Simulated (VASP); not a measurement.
**BAs (zincblende type): single point with LDA**

BAs (zincblende type):

```xyz
2
Lattice="0.0000 2.3180 2.3180 2.3180 0.0000 2.3180 2.3180 2.3180 0.0000" Properties=species:S:1:pos:R:3 pbc="T T T"
B     0.0000    0.0000    0.0000
As    1.1590    1.1590    1.1590
```

```json
{
  "Program": "VASP 6.6.1",
  "Task": "single point",
  "Functional": "LDA",
  "Potentials or basis": "VASP PAW LDA potentials, release 64 (B, As)",
  "Cutoff": "500 eV",
  "k mesh": "15 × 15 × 15",
  "Occupations": "fermi-dirac, width 0.05 eV",
  "Spin": "no spin polarisation",
  "Dipole correction": "no",
  "Further INCAR settings": "ALGO = Normal; EDIFF = 1e-06; NBANDS = 11"
}
```

The pressure is 11.5 GPa. The band gap on the k mesh is 1.04 eV (least direct gap 3.37 eV).

Levels at points of the mesh, in eV from the valence-band top:
| k point | band 2 | band 3 | band 4 | band 5 | band 6 | band 7 |
| --- | --- | --- | --- | --- | --- | --- |
| (0.00, 0.00, 0.00) | 0.00 | 0.00 | 0.00 | 3.37 | 3.37 | 3.37 |

It took 14 s on 1 thread of Intel Xeon 8481C, on a shared host, peak memory 0.15 GiB.

Caveat: the cell stands under pressure; an odd mesh through Γ misses points on the zone boundary, where band edges can lie.
